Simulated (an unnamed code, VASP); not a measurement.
# One calculation of Rh, two programs

The input POSCAR:

```
Rh
1.0
    2.6669735327      0.0000000000      0.0000000000
   -1.3334867663      2.3096668305      0.0000000000
    0.0000000000      0.0000000000      4.2979974205
Rh
2
Direct
    0.3333333333      0.6666666667      0.2500000000
    0.6666666667      0.3333333333      0.7500000000
```

File INCAR.step1:

```
SYSTEM = Rh
PREC = Accurate
ENCUT = 680
ISMEAR = -1
SIGMA = 0.1
LREAL = .FALSE.
LASPH = .TRUE.
NELM = 120
NBANDS = 24
GGA = PE
ALGO = Normal
EDIFF = 1E-5
LWAVE = .TRUE.
LCHARG = .FALSE.
GGA_COMPAT = .FALSE.
```

File INCAR.step2:

```
SYSTEM = Rh
PREC = Accurate
ENCUT = 680
EDIFF = 1E-6
ISMEAR = -1
SIGMA = 0.1
LREAL = .FALSE.
LASPH = .TRUE.
NELM = 120
ALGO = Normal
ISIF = 2
LWAVE = .FALSE.
LCHARG = .FALSE.
METAGGA = R2SCAN
LMIXTAU = .TRUE.
NBANDS = 24
ISTART = 1
GGA_COMPAT = .FALSE.
```

Contents of KPOINTS:

```
Automatic mesh
0
G
  15 15 8
  0 0 0
```

Input for the unnamed code:

```yaml
crystal:
  lattice:
    - [2.6669735327, 0.0, 0.0]
    - [-1.3334867663, 2.3096668305, 0.0]
    - [0.0, 0.0, 4.2979974205]
  atoms:
    - { symbol: Rh, position: [0.3333333333, 0.6666666667, 0.25] }
    - { symbol: Rh, position: [0.6666666667, 0.3333333333, 0.75] }
hamiltonian:
  xc: r2scan
  pseudopotentials:
    kind: paw
    paw:
      Rh: "pseudopotentials/Rh.paw"
basis:
  ecutwfc: 500
  fft_grid_basis: typed
kpoints:
  mp_grid: { grid: [15, 15, 8], shift: [0, 0, 0] }
magnetization:
  spin_polarized: false
scf:
  occupations: { method: fermi_dirac, width: 0.1 }
  lower_state_search: "off"
output:
  stress: true
  write_density: true
  write_potential: true
  elf: true
  volumetric_format: npy
```

Alike in both runs: task single point; functional r2SCAN; k mesh 15 × 15 × 8; occupations fermi-dirac, width 0.1 eV; no spin polarisation.

|  | VASP | unnamed code |
| --- | --- | --- |
| version | VASP 6.6.1 | unnamed code |
| potentials or method | VASP PAW PBE potentials, release 64 (Rh_sv_GW) | plane waves (500 eV) with PAW, scalar-relativistic |
| plane-wave cutoff (eV) | 680 | 500 |
| valence electrons in the cell | 34 | 34 |

The unnamed code gave:

* pressure (GPa): 12.5

Problem. Estimate VASP's values.

Solution. Pressure (GPa): 12.6.

VASP's potentials were made for PBE, not for r2SCAN. With one functional, cell and mesh, what is left measures potentials, basis and numerics.

Run times:

- unnamed code: 18 s of wall time on 1 thread of an Intel Xeon Platinum 8259CL (Skylake/Cascade Lake), started by `dft run input.yaml --threads 1 --pin off --max-ram 3584MiB --backend cpu --events-out ev --progress --plain --runs-dir out`.

Each time is that of a single run on a shared host, so it is rough. A run may also have computed things that aren't shown. The unnamed code was a development build.
